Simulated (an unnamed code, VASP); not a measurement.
# One calculation of Al, two programs

INCAR

```
SYSTEM = Al
PREC     = Accurate       ! precision mode
ENCUT    = 520            ! plane-wave cutoff, eV
EDIFF    = 1E-6           ! SCF threshold, eV
ISMEAR   = -1             ! smearing method
SIGMA    = 0.05           ! smearing width, eV
LREAL    = .False.        ! projectors in reciprocal space
LASPH    = .True.         ! aspherical terms in the spheres
NELM     = 60             ! most SCF steps
ALGO     = Normal         ! electronic algorithm
ISIF     = 2              ! what is computed and relaxed
LWAVE    = .False.        ! write WAVECAR
LCHARG   = .False.        ! write CHGCAR
NBANDS   = 14             ! bands
```

KPOINTS

```
Automatic mesh
0
Gamma
  14 14 4
  0 0 0
```

The input POSCAR:

```
Al
1.0
    2.8270770000      0.0047117950      0.0047117950
   -1.4094584650      2.4459651017      0.0017246367
    0.0153099883      0.0153099883      9.1859930000
Al
4
Direct
    0.0000000000      0.0000000000      0.0000000000
    0.3333333333      0.6666666667      0.2500000000
    0.0000000000      0.0000000000      0.5000000000
    0.6666666667      0.3333333333      0.7500000000
```

Input for the unnamed code:

```yaml
crystal:
  lattice:
    - [2.827077, 0.004711795000000001, 0.004711795000000001]
    - [-1.4094584650000002, 2.445965101666667, 0.0017246366666666668]
    - [0.015309988333333337, 0.015309988333333337, 9.185993]
  atoms:
    - { symbol: Al, position: [0.0, 0.0, 0.0] }
    - { symbol: Al, position: [0.3333333333333333, 0.6666666666666666, 0.25] }
    - { symbol: Al, position: [0.0, 0.0, 0.5] }
    - { symbol: Al, position: [0.6666666666666666, 0.3333333333333333, 0.75] }
basis:
  ecutwfc: 520.0
kpoints:
  mp_grid:
    grid: [14, 14, 4]
hamiltonian:
  xc: lda
  pseudopotentials:
    kind: paw
scf:
  occupations:
    method: fermi_dirac
    width: 0.05
output:
  stress: true
```

Alike in both runs: task single point; functional LDA; k mesh 14 × 14 × 4; occupations fermi-dirac, width 0.05 eV; no spin polarisation.

|  | VASP | unnamed code |
| --- | --- | --- |
| version | VASP 6.6.1 | unnamed code |
| potentials or method | VASP PAW LDA potentials, release 64 (Al), cutoff 520 eV | plane waves, PAW |
| valence electrons in the cell | 12 | 12 |

```csv
,VASP,unnamed code,unnamed code less VASP
pressure (GPa),-0.2,-0.3,-0.08
"traceless stress, the component that is largest in VASP (GPa)",0.94,0.94,-0.007
```

LDA's correlation is that of Perdew and Zunger in VASP and of Perdew and Wang (1992) in the unnamed code.
